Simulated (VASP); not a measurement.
# CoO (I4/mmm) in VASP: further runs

CoO is run at these levels: RPBE+D3(BJ); tasks: single point.

Program: VASP 6.6.1. These are calculated values, not measurements. Logs are shortened: lines on timing, memory, paths and dates and some standing lists are left out, and cuts for length are marked.

### 1 The cell of the first run

It takes space group I4/mmm (No. 139, tetragonal). The conventional cell has a = 3.016 Å, b = 3.016 Å, c = 4.214 Å, α = 90.00°, β = 90.00°, γ = 90.00°. Within 2.8 Å of Co (site symmetry 4/mmm) lie 6 O at 2.11 to 2.13 Å. Within 2.8 Å of O (site symmetry 4/mmm) lie 6 Co at 2.11 to 2.13 Å.

### 2 Single point, RPBE+D3(BJ), collinear spin, zero start

INCAR

```
PREC = Accurate ; ENCUT = 600
EDIFF = 1E-6 ; ISMEAR = 1
SIGMA = 0.2 ; LREAL = False
LASPH = True ; NELM = 200
ALGO = Normal ; ISIF = 2
LWAVE = False ; LCHARG = True
ISPIN = 2 ; MAGMOM = 0 0
LORBIT = 11 ; NUPDOWN = 0.0
LMAXMIX = 4 ; GGA = RP
IVDW = 12 ; LELF = True
LVHAR = True ; NBANDS = 18
GGA_COMPAT = False
```

KPOINTS

```
regular mesh
0
Gamma
  6 6 6
```

POSCAR

```
CoO
1.0
   -1.5080000000      1.5080000000      2.1072475400
    1.5080000000     -1.5080000000      2.1072475400
    1.5080000000      1.5080000000     -2.1072475400
Co O
1 1
Direct
    0.0000000000      0.0000000000      0.0000000000
    0.5000000000      0.5000000000      0.0000000000
```

Potentials or basis: VASP PAW PBE potentials, release 64 (Co, O).

Command:

```bash
> cat potpaw_PBE.64/Co/POTCAR potpaw_PBE.64/O/POTCAR > POTCAR
> mpirun -np 1 vasp_std > vasp.out
```

OUTCAR:

```text
PREC = Accurate
   ENCUT = 600
   EDIFF = 1E-6
   ISMEAR = 1
   LREAL = False
   LASPH = True
   NELM = 200
   ISIF = 2
   ISPIN = 2
   LORBIT = 11
   NUPDOWN = 0.0
   GGA = RP
   IVDW = 12
 IVDW          = 12

 ion  position               nearest neighbor table
   1  0.000  0.000  0.000-   2 2.11   2 2.11   2 2.13   2 2.13   2 2.13   2 2.13
   2  0.500  0.500  0.000-   1 2.11   1 2.11   1 2.13   1 2.13   1 2.13   1 2.13

  LATTYP: Found a body centered tetragonal cell.
 ALAT       =     3.0160000000
 C/A-ratio  =     1.3973790053

  Lattice vectors:

 A1 = (  -1.5080000000,   1.5080000000,   2.1072475400)
 A2 = (   1.5080000000,  -1.5080000000,   2.1072475400)
 A3 = (   1.5080000000,   1.5080000000,  -2.1072475400)

Analysis of symmetry for initial positions (statically):
=====================================================================
 Subroutine PRICEL returns:
 Original cell was already a primitive cell.

 Routine SETGRP: Setting up the symmetry group for a
 body centered tetragonal supercell.

 Subroutine GETGRP returns: Found 16 space group operations
 (whereof 16 operations were pure point group operations)
 out of a pool of 16 trial point group operations.

The static configuration has the point symmetry D_4h.

Analysis of symmetry for dynamics (positions and initial velocities):
=====================================================================
 Subroutine PRICEL returns:
 Original cell was already a primitive cell.

 Routine SETGRP: Setting up the symmetry group for a
 body centered tetragonal supercell.

 Subroutine GETGRP returns: Found 16 space group operations
 (whereof 16 operations were pure point group operations)
 out of a pool of 16 trial point group operations.

The dynamic configuration has the point symmetry D_4h.

Analysis of structural, dynamic, and magnetic symmetry:
=====================================================================
 Subroutine PRICEL returns:
 Original cell was already a primitive cell.

 Routine SETGRP: Setting up the symmetry group for a
 body centered tetragonal supercell.

 Subroutine GETGRP returns: Found 16 space group operations
 (whereof 16 operations were pure point group operations)
 out of a pool of 16 trial point group operations.

The overall configuration has the point symmetry D_4h.

 Subroutine INISYM returns: Found 16 space group operations
 (whereof 16 operations are pure point group operations),
 and found     1 'primitive' translations

----------------------------------------------------------------------------------------

                                     Primitive cell

  volume of cell :      19.1681

  direct lattice vectors                    reciprocal lattice vectors
    -1.508000000  1.508000000  2.107247540     0.000000000  0.331564987  0.237276348
     1.508000000 -1.508000000  2.107247540     0.331564987  0.000000000  0.237276348
     1.508000000  1.508000000 -2.107247540     0.331564987  0.331564987  0.000000000

  length of vectors
     2.998102766  2.998102766  2.998102766     0.407719764  0.407719764  0.468903701

  position of ions in fractional coordinates (direct lattice)
     0.000000000  0.000000000  0.000000000
     0.500000000  0.500000000  0.000000000

  ion indices of the primitive-cell ions
   primitive index   ion index
                 1           1
                 2           2

----------------------------------------------------------------------------------------

 KPOINTS: regular mesh

Automatic generation of k-mesh.
 Grid dimensions read from file:
 generate k-points for:    6    6    6

 Generating k-lattice:

  Cartesian coordinates                     Fractional coordinates (reciprocal lattice)
     0.000000000  0.055260831  0.039546058     0.166666667  0.000000000 -0.000000000
     0.055260831  0.000000000  0.039546058     0.000000000  0.166666667 -0.000000000
     0.055260831  0.055260831  0.000000000     0.000000000  0.000000000  0.166666667

  Length of vectors
     0.067953294  0.067953294  0.078150617

  Shift w.r.t. Gamma in fractional coordinates (k-lattice)
     0.000000000  0.000000000  0.000000000

 Subroutine IBZKPT returns following result:
 ===========================================

 Found     30 irreducible k-points:

 Following reciprocal coordinates:
            Coordinates               Weight
  0.000000  0.000000  0.000000      1.000000
  0.166667  0.000000  0.000000      8.000000
  0.333333  0.000000 -0.000000      8.000000
  0.500000  0.000000 -0.000000      4.000000
  0.166667  0.166667 -0.000000      8.000000
  0.333333  0.166667  0.000000     16.000000
[... 16 lines left out ...]
 -0.333333 -0.333333  0.166667      8.000000
 -0.166667 -0.333333  0.166667      8.000000
 [... further k-points ...]
   k-points           NKPTS =     30   k-points in BZ     NKDIM =     30   number of bands    NBANDS=     18
   number of dos      NEDOS =    301   number of ions     NIONS =      2
   total plane-waves  NPLWV =  13824
   dimension x,y,z NGX =    24 NGY =   24 NGZ =   24
   dimension x,y,z NGXF=    48 NGYF=   48 NGZF=   48
   ions per type =               1   1
   NGX,Y,Z   is equivalent  to a cutoff of  13.31, 13.31, 13.31 a.u.
   NGXF,Y,Z  is equivalent  to a cutoff of  26.62, 26.62, 26.62 a.u.
 SYSTEM =  unknown system
   PREC   = accura    normal or accurate (medium, high low for compatibility)
   ISTART =      0    job   : 0-new  1-cont  2-samecut
   ICHARG =      2    charge: 1-file 2-atom 10-const
   ISPIN  =      2    spin polarized calculation?
   LNONCOLLINEAR =      F non collinear calculations
   LSORBIT =      F    spin-orbit coupling
   LASPH  =      T    aspherical Exc in radial PAW
   ENCUT  =  600.0 eV  44.10 Ry    6.64 a.u.   5.99  5.99  5.99*2*pi/ulx,y,z
   NELM   =    200;   NELMIN=  2; NELMDL= -5     # of ELM steps
   EDIFF  = 0.1E-05   stopping-criterion for ELM
   LREAL  =      F    real-space projection
   EDIFFG = 0.1E-04   stopping-criterion for IOM
   NSW    =      0    number of steps for IOM
   IBRION =     -1    ionic relax: 0-MD 1-quasi-New 2-CG
   NFREE  =      0    steps in history (QN), initial steepest desc. (CG)
   ISIF   =      2    stress and relaxation
   ISYM   =      2    0-nonsym 1-usesym 2-fastsym
   POTIM  = 0.5000    time-step for ionic-motion
   TEBEG  =    0.0;   TEEND  =   0.0 temperature during run
[... 15 lines left out ...]
   GGA     = RP    functional components
   LHFCALC =     F    Hartree Fock is set to
   AEXX    =    0.0000 exact exchange contribution
   IVDW    =    12    specifies the selected vdW correction
   LEPSILON=     F    determine dielectric tensor
   LRPA    =     F    only Hartree local field effects (RPA)
 spin polarized calculation
 Methfessel and Paxton  Order N= 1 SIGMA  =   0.20
  energy-cutoff  :      600.00
  volume of cell :       19.17
 maximum number of plane-waves:       650
   NGX = 11   NGY = 11   NGZ = 11

 number of electron      15.0000006 magnetization       0.0000000

 number of electron      15.0000006 magnetization      -0.0000000

 Free energy of the ion-electron system (eV)
  ---------------------------------------------------
  ext. energy  EPLUGINS =         0.00000000
  ---------------------------------------------------
  free energy    TOTEN  =       -11.67561118 eV

  energy without entropy =      -11.68624493  energy(sigma->0) =      -11.67915577

 E-fermi :   7.9724     XC(G=0): -12.2841

 val. band max:        7.9013683743   @ k =  -0.3333   0.3333   0.1667
 cond. band min:       7.9975533894   @ k =  -0.3333   0.5000   0.3333
 fundamental gap:      0.0961850150
 Fermi energy:         7.9724766892

 spin component 1

 k-point     1 :       0.0000    0.0000    0.0000
  band No.  band energies     occupation
      1     -12.4824      1.00000
      2       4.6214      1.00000
      3       4.6609      1.00000
      4       4.6609      1.00000
      5       6.5513      1.00000
      6       6.5513      1.00000
[... 10 lines left out ...]
     17      30.7828      0.00000
     18      33.4300      0.00000

 k-point     2 :       0.1667    0.0000    0.0000
  band No.  band energies     occupation
      1     -12.2201      1.00000
      2       3.0428      1.00000
      3       3.8726      1.00000
      4       3.9004      1.00000
      5       6.7929      1.00000
      6       6.8140      1.00000
[... 10 lines left out ...]
     17      33.4329      0.00000
     18      36.7218      0.00000

 k-point     3 :       0.3333    0.0000   -0.0000
  band No.  band energies     occupation
      1     -11.6383      1.00000
      2       0.9231      1.00000
      3       2.9504      1.00000
      4       2.9816      1.00000
      5       7.2329      1.00000
      6       7.2358      1.00000
[... 412 lines left out ...]
 k-point    23 :      -0.3333   -0.3333    0.1667
  band No.  band energies     occupation
      1     -11.3737      1.00000
      2       1.0520      1.00000
      3       2.7089      1.00000
      4       2.8228      1.00000
      5       6.7402      1.00000
      6       7.5061      1.00237
[... 10 lines left out ...]
     17      37.1079      0.00000
     18      38.8428      0.00000

 k-point    24 :      -0.1667   -0.3333    0.1667
  band No.  band energies     occupation
      1     -11.6965      1.00000
      2       1.3474      1.00000
      3       3.1119      1.00000
      4       3.4065      1.00000
      5       6.5114      1.00000
      6       7.3726      1.00009
[... 10 lines left out ...]
     17      37.1212      0.00000
     18      37.9965      0.00000

 [... further k-points ...]

 spin component 2

 k-point     1 :       0.0000    0.0000    0.0000
  band No.  band energies     occupation
      1     -12.4824      1.00000
      2       4.6215      1.00000
      3       4.6609      1.00000
      4       4.6609      1.00000
      5       6.5510      1.00000
      6       6.5510      1.00000
[... 10 lines left out ...]
     17      30.7838      0.00000
     18      33.4290      0.00000

 k-point     2 :       0.1667    0.0000    0.0000
  band No.  band energies     occupation
      1     -12.2201      1.00000
      2       3.0428      1.00000
      3       3.8733      1.00000
      4       3.8998      1.00000
      5       6.7924      1.00000
      6       6.8142      1.00000
[... 10 lines left out ...]
     17      33.4329      0.00000
     18      36.7207      0.00000

 k-point     3 :       0.3333    0.0000   -0.0000
  band No.  band energies     occupation
      1     -11.6383      1.00000
      2       0.9231      1.00000
      3       2.9513      1.00000
      4       2.9807      1.00000
      5       7.2323      1.00000
      6       7.2363      1.00000
[... 412 lines left out ...]
 k-point    23 :      -0.3333   -0.3333    0.1667
  band No.  band energies     occupation
      1     -11.3736      1.00000
      2       1.0522      1.00000
      3       2.7089      1.00000
      4       2.8228      1.00000
      5       6.7408      1.00000
      6       7.5051      1.00233
[... 10 lines left out ...]
     17      37.1081      0.00000
     18      38.8430      0.00000

 k-point    24 :      -0.1667   -0.3333    0.1667
  band No.  band energies     occupation
      1     -11.6965      1.00000
      2       1.3478      1.00000
      3       3.1123      1.00000
      4       3.4061      1.00000
      5       6.5121      1.00000
      6       7.3712      1.00009
[... 10 lines left out ...]
     17      37.1219      0.00000
     18      38.0181      0.00000

 [... further k-points ...]

------------------------ aborting loop because EDIFF is reached ----------------------------------------

 Edisp (eV)   -2.19770

 E8    (eV) :    -1.3043

  FORCE on cell =-STRESS in cart. coord.  units (eV):
  Direction    XX          YY          ZZ          XY          YZ          ZX
  --------------------------------------------------------------------------------------
  -------------------------------------------------------------------------------------
  Total      24.42938    24.42938    24.33954     0.00000     0.00000     0.00000
  in kB    2041.94873  2041.94873  2034.43926     0.00000     0.00000     0.00000
  external pressure =     2039.45 kB  Pullay stress =        0.00 kB

 VOLUME and BASIS-vectors are now :
 -----------------------------------------------------------------------------
  energy-cutoff  :      600.00
  volume of cell :       19.17
      direct lattice vectors                 reciprocal lattice vectors
    -1.508000000  1.508000000  2.107247540     0.000000000  0.331564987  0.237276348
     1.508000000 -1.508000000  2.107247540     0.331564987  0.000000000  0.237276348
     1.508000000  1.508000000 -2.107247540     0.331564987  0.331564987  0.000000000

 POSITION                                       TOTAL-FORCE (eV/Angst)
 -----------------------------------------------------------------------------------
      0.00000      0.00000      0.00000         0.000000     -0.000000      0.000000
      0.00000      0.00000      2.10725        -0.000000      0.000000     -0.000000
 -----------------------------------------------------------------------------------
    total drift:                               -0.000000      0.000000     -0.000000

  FREE ENERGIE OF THE ION-ELECTRON SYSTEM (eV)
  ---------------------------------------------------
  free  energy   TOTEN  =       -13.8733153272 eV

  energy  without entropy=      -13.8839490730  energy(sigma->0) =      -13.87685991

 total charge

# of ion       s       p       d       tot
------------------------------------------
    1        0.275   0.324   7.315   7.914
    2        1.558   3.376   0.000   4.935
--------------------------------------------------
tot          1.834   3.701   7.315  12.849

 magnetization (x)

# of ion       s       p       d       tot
------------------------------------------
    1       -0.000  -0.000  -0.000  -0.000
    2       -0.000   0.000   0.000   0.000
--------------------------------------------------
tot         -0.000   0.000  -0.000  -0.000
```

Wall time 55 s (1 thread of Intel Xeon 8259CL, shared host); peak memory 0.14 GiB.

Results:

```
Free energy                                           : -13.8733 eV
Pressure                                              : 203.9 GPa
Net moment                                            : 0.00 μB per cell
Valence electrons inside the program's atomic spheres : Co 7.91; O 4.93
Dispersion energy per atom                            : -1.099 eV
```

Caveat: the k points lie up to 0.43 Å⁻¹ apart; three body term missing; the dispersion term is far too large for a dense solid, which distorts pressure and volume; the PAW data sets were made with another functional, which shifts forces and pressure a little; the total moment is fixed, so each spin has its own Fermi level.

(Continued in part 2 of 2.)
